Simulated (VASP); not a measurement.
A run of VASP 6.6.1:

Contents of INCAR:

```
  PREC = Accurate
  ENCUT = 500
  EDIFF = 1E-6
  ISMEAR = -1
  SIGMA = 0.05
  LREAL = F
  LASPH = T
  NELM = 120
  ALGO = Normal
  ISIF = 2
  LWAVE = F
  LCHARG = F
  GGA = PE
  NBANDS = 16
  GGA_COMPAT = F
```

File KPOINTS:

```
Automatic mesh
0
Gamma
  14 14 14
```

File POSCAR:

```
SiW
1.0
    0.0000000000      2.5128071571      2.5128071571
    2.5128071571      0.0000000000      2.5128071571
    2.5128071571      2.5128071571      0.0000000000
W Si
1 1
Direct
    0.0000000000      0.0000000000      0.0000000000
    0.5000000000      0.5000000000      0.5000000000
```

Potentials or basis: VASP PAW PBE potentials, release 64 (W_sv, Si).

Command:

```sh
$ cat potpaw_PBE.64/W_sv/POTCAR potpaw_PBE.64/Si/POTCAR > POTCAR
$ mpirun -np 1 vasp_std > vasp.out
```

Hardware: 1 thread of Intel(R) Xeon(R) Processor (Emerald Rapids), with other jobs on the host.

Task: How long does it take, and how much memory?

Result: Wall time 46 s on 1 thread of Intel(R) Xeon(R) Processor (Emerald Rapids), with other jobs on the host, peak memory 0.19 GiB. Counts: scf iterations 12, k points 104.
